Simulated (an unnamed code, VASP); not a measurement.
One calculation of Be5GeN2, two programs

```
Be Ge N
1.0
     2.73567    0.00000    0.00000
    -1.36783    2.36916    0.00000
     0.00000    0.00000    9.61389
Be Ge N
5 1 2
Cartesian
  0.0000 0.0000 0.0000
  0.0000 1.5794 1.5046
  0.0000 0.0000 3.0513
  1.3678 0.7897 6.5626
  0.0000 1.5794 8.1093
  0.0000 1.5794 4.8069
  1.3678 0.7897 2.2780
  0.0000 0.0000 7.3359
```

Alike in both runs: task relaxation of cell and atoms; functional PBE; k mesh 6 × 6 × 2; occupations gaussian, width 0.1 eV; no spin polarisation.

```csv
,VASP,unnamed code
version,VASP 6.6.1,unnamed code
potentials or method,"VASP PAW PBE potentials, release 64 (Be, Ge_d, N), cutoff 600 eV","scalar-relativistic, plane waves, PAW"
valence electrons in the cell,34,34
```

```csv
,VASP,unnamed code,unnamed code less VASP
"gap on the k mesh at the Fermi level, each at its own relaxed structure (eV)",none,none,-
relaxed volume (Å³/atom),9.23,9.24,+0.009
relaxed cell length with the largest relative difference (Å),11.810,11.854,+0.0440
```

A gap of «none» marks a metal or a gap that the smearing closes.

The k mesh is coarse, so the values compare programs but aren't converged. Noted on VASP's run: the volume moved by over 15 %.

Time and hardware:

|  | VASP | unnamed code |
| --- | --- | --- |
| wall time | not given | 81 s |
| run on | 1 core | 1 thread |
| processor | Intel Xeon Platinum 8259CL (Skylake/Cascade Lake) | Intel Xeon at 2.5 GHz (Skylake/Cascade Lake) |
| launch command | `mpirun -np 1 vasp_std > vasp.out` | `dft run input.yaml --threads 1 --pin off --max-ram 2560MiB --backend cpu --events-out ev --progress --plain --runs-dir out` |

Each run was timed once on a host shared with other jobs, which can slow it. The unnamed code's time covers its whole relaxation, of 13 steps. The unnamed code was a development build.
